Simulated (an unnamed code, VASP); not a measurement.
**Two plane-wave programs on Lu**

INCAR

```
PREC     = Accurate       # precision mode
ENCUT    = 520            # plane-wave cutoff, eV
EDIFF    = 1E-6           # SCF threshold, eV
ISMEAR   = -1             # smearing method
SIGMA    = 0.1            # smearing width, eV
LREAL    = F              # projectors in reciprocal space
LASPH    = T              # aspherical terms in the spheres
NELM     = 100            # most SCF steps
ALGO     = Normal         # electronic algorithm
ISIF     = 2              # what is computed and relaxed
LWAVE    = F              # write WAVECAR
LCHARG   = T              # write CHGCAR
GGA      = CA             # functional
LELF     = T              # ELF
LVHAR    = T            
NBANDS   = 18             # bands
```

KPOINTS

```
regular mesh
0
Gamma
  14 14 14
```

File POSCAR:

```
Lu
1.0
   -1.7231807615      1.7231807615      1.7231807615
    1.7231807615     -1.7231807615      1.7231807615
    1.7231807615      1.7231807615     -1.7231807615
Lu
1
Direct
    0.0000000000      0.0000000000      0.0000000000
```

Input for the unnamed code:

```yaml
crystal:
  lattice:
    - [-1.7231807615, 1.7231807615, 1.7231807615]
    - [1.7231807615, -1.7231807615, 1.7231807615]
    - [1.7231807615, 1.7231807615, -1.7231807615]
  atoms:
    - { symbol: Lu, position: [0.0, 0.0, 0.0] }
kpoints:
  mp_grid: { grid: [14, 14, 14] }
scf:
  occupations: { method: fermi_dirac, width: 0.1 }
hamiltonian:
  xc: lda
  pseudopotentials: { kind: paw }
output:
  forces: true
  stress: true
  eigenvalues: true
  populations: true
```

Change from the starting cell: volume scaled by 0.78, PAW files.

Alike in both runs: task single point; functional LDA; k mesh 14 × 14 × 14; occupations fermi-dirac, width 0.1 eV; no spin polarisation.

|  | VASP | unnamed code |
| --- | --- | --- |
| version | VASP 6.6.1 | unnamed code |
| potentials or method | VASP PAW PBE potentials, release 64 (Lu) | PAW with the unnamed code's default frozen-core files, scalar-relativistic |
| plane-wave cutoff (eV) | 520 | 420 |
| valence electrons in the cell | 25 | 25 |

```tsv
	VASP	unnamed code	unnamed code less VASP
pressure (GPa)	19.2	18.4	-0.72
```

VASP's potentials were made for PBE, not for LDA. LDA's correlation is that of Perdew and Zunger in VASP and of Perdew and Wang (1992) in the unnamed code.

Neither program's run includes spin-orbit coupling.

Time and hardware:

|  | unnamed code | VASP |
| --- | --- | --- |
| wall time | 3.4 s | not given |
| run on | 1 thread | 1 core |
| processor | Arm Neoverse V2 | AMD EPYC 7R43 (Zen 3) |
| launch command | `dft run input.yaml --threads 1 --pin off --max-ram 2048MiB --backend cpu --events-out ev --progress --plain --runs-dir out` | `mpirun -np 1 vasp_std > vasp.out` |

Each run was timed once on a shared host, so it is rough. A time includes anything else that the run computed. The unnamed code was a development build.
